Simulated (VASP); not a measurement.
Runs of VASP 6.6.1 on SiS2. The structure is that of space group P-3m1 (No. 164), or close to it. The cells are those of the table. 

| cell | gap on the mesh (eV) | pressure (GPa) | largest force (eV/Å) |
| --- | --- | --- | --- |
| a = 3.168, b = 3.168, c = 5.689 Å, angles 90.0, 90.0, 120.0°, 3 atoms | 1.38 | 16.0 | 1.43 |
| a = 3.281, b = 3.281, c = 5.893 Å, angles 90.0, 90.0, 120.0°, 3 atoms | 1.40 | (a) | (d) |
| a = 3.387, b = 3.387, c = 6.083 Å, angles 90.0, 90.0, 120.0°, 3 atoms | 1.34 | (c) | 0.79 |
| a = 3.335, b = 3.335, c = 5.989 Å, angles 90.0, 90.0, 120.0°, 3 atoms | 1.38 | (b) | 0.38 |
| a = 3.226, b = 3.226, c = 5.793 Å, angles 90.0, 90.0, 120.0°, 3 atoms | 1.40 | 8.2 | 0.71 |

Alike in all rows: task single point; level PBE; potentials or basis VASP PAW PBE potentials, release 64 (Si, S); no spin polarisation; k mesh 6 × 6 × 2; cutoff (eV) 500; smearing gaussian 0.01 eV.

Question: Fill in the values left out.

Answer: (a) 2.3; (b) -2.3; (c) -5.8; (d) 0.11.

Caveats: all runs use coarse meshes; this functional lacks dispersion, which binds the layers, so the pressure and a relaxed spacing across them are unreliable; forces of over 1 eV/Å act on the atoms, so gaps and moduli don't describe the material at rest (some runs).

A k mesh can miss the band edges.

Time and hardware: 5 timed runs behind this (PBE single point; inputs of 3 atoms) needed 10 to 15 s of wall time each (median 13 s), on one MPI rank of Intel Xeon 8259CL. Launch command: `mpirun -np 1 vasp_std > vasp.out`. The hosts were shared with other jobs.
